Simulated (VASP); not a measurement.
A run of VASP 6.6.1 is set up as follows.

The input INCAR:

```
  ALGO = Normal
  EDIFF = 1E-6
  ENCUT = 500
  GGA = PE
  GGA_COMPAT = F
  ISIF = 2
  ISMEAR = -1
  LASPH = T
  LCHARG = F
  LREAL = F
  LWAVE = F
  NBANDS = 10
  NELM = 120
  PREC = Accurate
  SIGMA = 0.05
```

KPOINTS

```
k-points
0
Gamma
  7 7 10
```

Contents of POSCAR:

```
Al
1.0
    4.4308952612      0.0000000000      0.0000000000
   -2.2154476306      3.8372681501      0.0000000000
    0.0000000000      0.0000000000      2.6858035974
Al
2
Direct
    0.3333300000      0.6666700000      0.0000000000
    0.6666700000      0.3333300000      0.0000000000
```

Potentials or basis: VASP PAW PBE potentials, release 64 (Al).

Command:

```bash
$ cat potpaw_PBE.64/Al/POTCAR > POTCAR
$ mpirun -np 1 vasp_std > vasp.out
```

Problem. What does it give for the band gap on the k mesh?

Solution. Zero (bands 3 and 4 overlap by 3.64 eV).

Problem. Estimate the pressure.

Solution. 3.9 GPa.

Stress tensor (GPa, compression positive):
```
4.29 0.00 0.00
0.00 4.30 0.00
0.00 0.00 3.14
```

Caveat: the cell stands under pressure.

Run time: the PBE single point behind this (2 atoms in its input) took 21 s of wall time on one MPI rank of Intel Xeon 8481C. The host was shared, so the time is rough.
